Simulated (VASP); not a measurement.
# Si10NO24 (a cell with a defect) in VASP: further runs

The runs below take Si10NO24 (a cell with a defect) through single point, with PBE.

Program: VASP 6.6.1. These are calculated values, not measurements. Logs are shortened: lines on timing, memory, paths and dates and some standing lists are left out, and cuts for length are marked.

### Step 1. The cell of the first run

The cell holds a defect, 35 atoms: a = 7.454 Å, b = 7.454 Å, c = 10.042 Å, α = 70.32°, β = 70.32°, γ = 71.37°.

### Step 2. Single point, PBE, collinear spin

File INCAR:

```
ALGO = Normal
EDIFF = 1E-6
ENCUT = 520
GGA = PE
GGA_COMPAT = False
ISIF = 2
ISMEAR = 0
ISPIN = 2
LASPH = True
LCHARG = True
LELF = True
LORBIT = 11
LREAL = Auto
LVHAR = True
LWAVE = False
MAGMOM = 0 0 0 0 0 0 0 0 0 0 0 0 0 0 0 0 0 0.01 0 0 0 0 0 0 0.07 0 0.28 0.01 0 0 0.03 0.39 0 0 0
NBANDS = 122
NELECT = 191.0
NELM = 200
NUPDOWN = 1.0
PREC = Accurate
SIGMA = 0.01
```

File KPOINTS:

```
Automatic mesh
0
Gamma
  1 1 1
  0.25 0.25 0.25
```

File POSCAR:

```
Si10NO24
1.0
   -2.5104095100      4.3481568300      5.5092742100
    5.0208190300      0.0000000000      5.5092742100
    5.0208190300      8.6963136500      0.0000000000
Si N O
10 1 24
Direct
    0.4088710104      0.9294165729      0.0404418072
   -0.0178169725      0.0150516379      0.2567932477
    0.4918110347      0.5068808777     -0.0066955286
    0.0856481502      0.5846842552      0.4457071980
    0.5684183093      0.0963287455      0.2069599102
    0.4138339957      0.9432676003      0.5515660221
    0.9153472873      0.4062145748      0.7751090548
   -0.0118711039     -0.0276237769      0.7604045833
    0.0907395892      0.5423381015      0.9453213606
    0.5810775381      0.1257647721      0.7111467043
    0.9264036646      0.3536923093      0.3514289330
    0.0753523030      0.4070789446      0.3515013054
    0.5613070133      0.9629164046      0.1094931759
   -0.0353509152      0.8042196185      0.3720794215
    0.4811768360      0.3247926216      0.1395954152
    0.1860145986      0.0043086575      0.1335168620
    0.7611688216      0.4407245329      0.3722343137
    0.3078846112      0.5538593889      0.4165092007
    0.7979690394      1.0808783183      0.1889342698
    0.4473631954      0.7007882886      0.0503237912
    0.9735263886      0.1519131523      0.3662418722
    0.4457612960      0.0225123064      0.3724998528
    0.9749121165      0.4374629434      0.0986365901
    0.0819777136      0.4662990551      0.8109496039
    0.4919061188      1.0939568673      0.5947184989
    0.0172041402      0.7868984633      0.8990515039
    0.6199690165      0.3366790622      0.6717649868
    0.1751182947     -0.0301105874      0.6172297529
    0.7053508626      0.4866546500      0.8794290969
    0.3269845243      0.5145087100      0.9215432219
    0.7979776178      0.9695337904      0.7151148153
    0.5393634078      0.7305552544      0.6112724639
    0.9555900615      0.1680844938      0.8127641857
    0.4294163244      0.0571716789      0.8731452765
    0.9384074274      0.5060675065      0.6010775780
```

Potentials or basis: VASP PAW PBE potentials, release 64 (Si, N, O).

Started as:

```sh
$ cat potpaw_PBE.64/Si/POTCAR potpaw_PBE.64/N/POTCAR potpaw_PBE.64/O/POTCAR > POTCAR
$ mpirun -np 1 vasp_std > vasp.out
```

OUTCAR:

```text
EDIFF = 1E-6
   ENCUT = 520
   GGA = PE
   ISIF = 2
   ISMEAR = 0
   ISPIN = 2
   LASPH = True
   LORBIT = 11
   LREAL = Auto
   NELECT = 191.0
   NELM = 200
   NUPDOWN = 1.0
   PREC = Accurate

 ion  position               nearest neighbor table
   1  0.409  0.929  0.040-  20 1.61  34 1.61  16 1.63  13 1.63   5 3.07  10 3.13
   2  0.982  0.015  0.257-  19 1.60  16 1.60  14 1.62  21 1.71   5 3.13   4 3.13
   3  0.492  0.507  0.993-  30 1.60  29 1.61  20 1.63  15 1.63   5 3.10   9 3.10
   4  0.086  0.585  0.446-  18 1.54  35 1.62  14 1.65  12 1.90   7 3.10   2 3.13
   5  0.568  0.096  0.207-  22 1.61  15 1.61  19 1.63  13 1.64   1 3.07   3 3.10   2 3.13
   6  0.414  0.943  0.552-  32 1.59  25 1.64  28 1.65  22 1.65  10 3.14   8 3.15
   7  0.915  0.406  0.775-  29 1.62  24 1.62  35 1.63  33 1.63   9 3.03   4 3.10
   8  0.988  0.972  0.760-  26 1.62  28 1.63  33 1.63  31 1.64  10 3.03   9 3.11   6 3.15
   9  0.091  0.542  0.945-  23 1.57  30 1.65  24 1.66  26 1.67   7 3.03   3 3.10   8 3.11
  10  0.581  0.126  0.711-  27 1.58  25 1.64  34 1.66  31 1.67   8 3.03   1 3.13   6 3.14
  11  0.926  0.354  0.351-  17 1.18  12 1.29  21 1.40
  12  0.075  0.407  0.352-  11 1.29   4 1.90
  13  0.561  0.963  0.109-   1 1.63   5 1.64
  14  0.965  0.804  0.372-   2 1.62   4 1.65
  15  0.481  0.325  0.140-   5 1.61   3 1.63
  16  0.186  0.004  0.134-   2 1.60   1 1.63
  17  0.761  0.441  0.372-  11 1.18
  18  0.308  0.554  0.417-   4 1.54
  19  0.798  0.081  0.189-   2 1.60   5 1.63
  20  0.447  0.701  0.050-   1 1.61   3 1.63
  21  0.974  0.152  0.366-  11 1.40   2 1.71
  22  0.446  0.023  0.372-   5 1.61   6 1.65
  23  0.975  0.437  0.099-   9 1.57
  24  0.082  0.466  0.811-   7 1.62   9 1.66
  25  0.492  0.094  0.595-  10 1.64   6 1.64
  26  0.017  0.787  0.899-   8 1.62   9 1.67
  27  0.620  0.337  0.672-  10 1.58
  28  0.175  0.970  0.617-   8 1.63   6 1.65
  29  0.705  0.487  0.879-   3 1.61   7 1.62
  30  0.327  0.515  0.922-   3 1.60   9 1.65
  31  0.798  0.970  0.715-   8 1.64  10 1.67
  32  0.539  0.731  0.611-   6 1.59
  33  0.956  0.168  0.813-   7 1.63   8 1.63
  34  0.429  0.057  0.873-   1 1.61  10 1.66
  35  0.938  0.506  0.601-   4 1.62   7 1.63

  LATTYP: Found a base centered monoclinic cell.
 ALAT       =    12.1085520629
 B/A-ratio  =     0.7181959996
 C/A-ratio  =     0.8293013073
 COS(beta)  =    -0.4146506542

  Lattice vectors:

 A1 = (   2.5104095100,  -4.3481568300,  -5.5092742100)
 A2 = (  -5.0208190300,   0.0000000000,  -5.5092742100)
 A3 = (   5.0208190300,   8.6963136500,   0.0000000000)

Analysis of symmetry for initial positions (statically):
=====================================================================
 Subroutine PRICEL returns:
 Original cell was already a primitive cell.

 Routine SETGRP: Setting up the symmetry group for a
 base centered monoclinic supercell.

 Subroutine GETGRP returns: Found  1 space group operations
 (whereof  1 operations were pure point group operations)
 out of a pool of  4 trial point group operations.

The static configuration has the point symmetry C_1 .

Analysis of symmetry for dynamics (positions and initial velocities):
=====================================================================
 Subroutine PRICEL returns:
 Original cell was already a primitive cell.

 Routine SETGRP: Setting up the symmetry group for a
 base centered monoclinic supercell.

 Subroutine GETGRP returns: Found  1 space group operations
 (whereof  1 operations were pure point group operations)
 out of a pool of  4 trial point group operations.

The dynamic configuration has the point symmetry C_1 .

Analysis of structural, dynamic, and magnetic symmetry:
=====================================================================
 Subroutine PRICEL returns:
 Original cell was already a primitive cell.

 Routine SETGRP: Setting up the symmetry group for a
 base centered monoclinic supercell.

 Subroutine GETGRP returns: Found  1 space group operations
 (whereof  1 operations were pure point group operations)
 out of a pool of  4 trial point group operations.

The overall configuration has the point symmetry C_1 .

 Subroutine INISYM returns: Found  1 space group operations
 (whereof  1 operations are pure point group operations),
 and found     1 'primitive' translations

[... 102 lines left out ...]
     0.049792673  0.086243439 -0.045378028     0.000000000  0.000000000  1.000000000

  Length of vectors
     0.146491126  0.146491126  0.109436770

  Shift w.r.t. Gamma in fractional coordinates (k-lattice)
     0.250000000  0.250000000  0.250000000

 Subroutine IBZKPT returns following result:
 ===========================================

 Found      1 irreducible k-points:

 Following reciprocal coordinates:
            Coordinates               Weight
  0.250000  0.250000  0.250000      2.000000
   k-points           NKPTS =      1   k-points in BZ     NKDIM =      1   number of bands    NBANDS=    122
   number of dos      NEDOS =    301   number of ions     NIONS =     35
   total plane-waves  NPLWV = 250880
   dimension x,y,z NGX =    56 NGY =   56 NGZ =   80
   dimension x,y,z NGXF=   112 NGYF=  112 NGZF=  160
   ions per type =              10   1  24
   NGX,Y,Z   is equivalent  to a cutoff of  12.49, 12.49, 13.24 a.u.
   NGXF,Y,Z  is equivalent  to a cutoff of  24.98, 24.98, 26.49 a.u.
 SYSTEM =  unknown system
   PREC   = accura    normal or accurate (medium, high low for compatibility)
   ISTART =      0    job   : 0-new  1-cont  2-samecut
   ICHARG =      2    charge: 1-file 2-atom 10-const
   ISPIN  =      2    spin polarized calculation?
   LNONCOLLINEAR =      F non collinear calculations
   LSORBIT =      F    spin-orbit coupling
   LASPH  =      T    aspherical Exc in radial PAW
   ENCUT  =  520.0 eV  38.22 Ry    6.18 a.u.  13.86 13.86 18.67*2*pi/ulx,y,z
   NELM   =    200;   NELMIN=  2; NELMDL= -5     # of ELM steps
   EDIFF  = 0.1E-05   stopping-criterion for ELM
   LREAL  =      T    real-space projection
   EDIFFG = 0.1E-04   stopping-criterion for IOM
   NSW    =      0    number of steps for IOM
[... 5 lines left out ...]
   TEBEG  =    0.0;   TEEND  =   0.0 temperature during run
   PSTRESS=    0.0 pullay stress
   NELECT =     191.0000    total number of electrons
   NUPDOWN=       1.0000    fix difference up-down
   EMIN   =  10.00;   EMAX   =-10.00  energy-range for DOS
   EFERMI =   0.00;   METHOD = LEGACY
   ISMEAR =     0;   SIGMA  =   0.01  broadening in eV -4-tet -1-fermi 0-gaus
   EFERMI_NEDOS =   21; number of points for ismear=-14 and -15
   IALGO  =     38    algorithm
   IMIX   =      4    mixing-type and parameters
     AMIX     =   0.40;   BMIX     =  1.00
     AMIX_MAG =   1.60;   BMIX_MAG =  1.00
  volume/ion in A,a.u.               =      13.75        92.76
  Fermi-wavevector in a.u.,A,eV,Ry     =   1.203209  2.273736 19.697331  1.447713
  Thomas-Fermi vector in A             =   2.338969
   LORBIT       =     11    0 simple, 1 ext, 2 COOP (PROOUT), +10 PAW based schemes
   GGA     = PE    functional components
   LHFCALC =     F    Hartree Fock is set to
   AEXX    =    0.0000 exact exchange contribution
   IVDW    =     0    specifies the selected vdW correction
   LEPSILON=     F    determine dielectric tensor
   LRPA    =     F    only Hartree local field effects (RPA)
 spin polarized calculation
 Gauss-broadening in eV      SIGMA  =   0.01
  energy-cutoff  :      520.00
  volume of cell :      481.10
 maximum number of plane-waves:     12934
 NGX is ok and might be reduce to    56
   NGX = 27   NGY = 27   NGZ = 37

 number of electron     191.0000002 magnetization       0.9999739

 Free energy of the ion-electron system (eV)
  ---------------------------------------------------
  ext. energy  EPLUGINS =         0.00000000
  ---------------------------------------------------
  free energy    TOTEN  =      -254.77801724 eV

  energy without entropy =     -254.77801724  energy(sigma->0) =     -254.77801724

 E-fermi :   1.3332     XC(G=0):  -8.7744

 val. band max:        1.2689830161   @ k =   0.2500   0.2500   0.2500
 cond. band min:       1.6054723307   @ k =   0.2500   0.2500   0.2500
 fundamental gap:      0.3364893147
 Fermi energy:         1.3331676663

 spin component 1

 k-point     1 :       0.2500    0.2500    0.2500
  band No.  band energies     occupation
      1     -25.9768      1.00000
      2     -21.2058      1.00000
      3     -20.0042      1.00000
      4     -19.4035      1.00000
      5     -18.9589      1.00000
      6     -18.9130      1.00000
[... 99 lines left out ...]
    106       8.8304      0.00000
    107       8.8907      0.00000
 Fermi energy:         1.3331676663

 spin component 2

 k-point     1 :       0.2500    0.2500    0.2500
  band No.  band energies     occupation
      1     -25.9784      1.00000
      2     -21.2062      1.00000
      3     -20.0047      1.00000
      4     -19.4016      1.00000
      5     -18.9571      1.00000
      6     -18.9048      1.00000
[... 99 lines left out ...]
    106       8.8418      0.00000
    107       8.9050      0.00000
 [bands above 107 left out]

------------------------ aborting loop because EDIFF is reached ----------------------------------------

  FORCE on cell =-STRESS in cart. coord.  units (eV):
  Direction    XX          YY          ZZ          XY          YZ          ZX
  --------------------------------------------------------------------------------------
  -------------------------------------------------------------------------------------
  Total       17.9196896     21.6846843     12.2862779     -3.0435316      0.4806881     -2.2535178
  in kB       59.6769911     72.2153530     40.9163392    -10.1357119      1.6008101     -7.5047708
  external PRESSURE =      57.6028945 kB  Pullay stress =       0.0000000 kB

 VOLUME and BASIS-vectors are now :
 -----------------------------------------------------------------------------
  energy-cutoff  :      520.00
  volume of cell :      481.10
      direct lattice vectors                 reciprocal lattice vectors
    -2.510409510  4.348156830  5.509274210    -0.099585346  0.057495626  0.090756056
     5.020819030  0.000000000  5.509274210     0.099585346 -0.057495626  0.090756056
     5.020819030  8.696313650  0.000000000     0.049792673  0.086243439 -0.045378028

 POSITION                                       TOTAL-FORCE (eV/Angst)
 -----------------------------------------------------------------------------------
      3.84305      2.12953      7.37299         0.017842      0.017061     -0.032063
     -1.10080      6.50384      5.49404         0.018413      0.006396      0.018504
      6.29751     10.77656      5.50207         0.015908      0.026774      0.030074
      4.95840      4.24842      3.69305         0.053526     -0.102452     -0.117390
      0.09579      4.27136      3.66227        -0.012492      0.010082      0.011940
      6.46640      6.59601      7.47664         0.066919     -0.136753      0.033486
[... 27 lines left out ...]
      3.59294      9.46031      2.68075        -0.025197     -0.010054      0.035731
      3.20299      9.30750      7.95801        -0.010029      0.012589      0.005898
 -----------------------------------------------------------------------------------
    total drift:                                0.008941     -0.005678      0.016190

  FREE ENERGIE OF THE ION-ELECTRON SYSTEM (eV)
  ---------------------------------------------------
  free  energy   TOTEN  =      -254.7780172401 eV

  energy  without entropy=     -254.7780172401  energy(sigma->0) =     -254.77801724

 total charge

# of ion       s       p       d       tot
------------------------------------------
    1        0.641   0.995   0.000   1.635
    2        0.637   0.971   0.000   1.607
    3        0.640   0.999   0.000   1.640
    4        0.674   0.987   0.000   1.661
    5        0.643   0.998   0.000   1.641
    6        0.658   0.995   0.000   1.654
[... 27 lines left out ...]
   34        1.550   3.688   0.000   5.238
   35        1.551   3.695   0.000   5.246
--------------------------------------------------
tot         45.148  99.589   0.000 144.737

 magnetization (x)

# of ion       s       p       d       tot
------------------------------------------
    1       -0.000  -0.000   0.000  -0.000
    2       -0.000  -0.000   0.000  -0.000
    3       -0.000  -0.000   0.000  -0.000
    4       -0.000  -0.000   0.000  -0.000
    5       -0.000  -0.000   0.000  -0.000
    6       -0.003  -0.004   0.000  -0.007
[... 27 lines left out ...]
   34       -0.000   0.000   0.000   0.000
   35       -0.000   0.003   0.000   0.003
--------------------------------------------------
tot          0.007   0.790   0.000   0.797
```

Run time: 7 min. Hardware: 1 thread of Oxide Virtual Turin-like, shared host; peak memory 0.72 GiB.

Results:

```yaml
Free_energy: -254.7780 eV
Largest_force: 0.973 eV/Å
Net_moment: 1.00 μB per cell
Site_moments: Si -0.00, -0.01 (each value once); N -0.00; O -0.00, +0.00, +0.01, +0.07, +0.29, +0.03, +0.40 (each value once) μB
Valence_electrons_inside_the_program's_atomic_spheres: Si 1.64, 1.61, 1.66, 1.65, 1.62 (each value once); N 3.77; O 5.09, 5.24, 5.23, 5.26, 5.10, 5.07, 5.25, 5.22, 5.02, 5.21, 4.98 (each value once)
```

Forces on the atoms (eV/Å):
```
Si   0.018  0.017 -0.032
Si   0.018  0.006  0.019
Si   0.016  0.027  0.030
Si   0.054 -0.102 -0.117
Si  -0.012  0.010  0.012
Si   0.067 -0.137  0.033
Si   0.020 -0.038 -0.023
Si   0.010 -0.007  0.012
Si  -0.047 -0.056  0.126
Si  -0.022 -0.017 -0.098
N   -0.612  0.281  0.228
O    0.005  0.155  0.231
O    0.012 -0.008 -0.001
O   -0.016  0.026 -0.009
O   -0.024 -0.026  0.011
O   -0.026 -0.003  0.008
O    0.776 -0.461 -0.364
O   -0.103  0.085  0.128
O    0.026 -0.003 -0.018
O   -0.013 -0.018 -0.001
O   -0.136  0.013 -0.088
O    0.014  0.034 -0.006
O    0.049  0.083 -0.113
O    0.021  0.021  0.012
O   -0.008  0.012 -0.016
O   -0.025  0.029 -0.032
O    0.056 -0.011  0.110
O   -0.001  0.018  0.009
O   -0.007  0.012 -0.009
O    0.020 -0.022 -0.031
O    0.008 -0.011 -0.013
O   -0.088  0.099 -0.037
O   -0.013 -0.008 -0.001
O   -0.025 -0.010  0.036
O   -0.010  0.013  0.006
```

Caveat: the k points lie up to 0.92 Å⁻¹ apart, too coarse for converged energies, forces and pressures; the cell carries a net charge on a neutralising background, which shifts energy and pressure; the cell is charged against a uniform background, so pressure and absolute levels hang on convention; the standard files for N, O and F lose accuracy on very short bonds; the total moment is fixed, so each spin has its own Fermi level and the state may be an excited one.

(Part 1 of 2 ends here.)
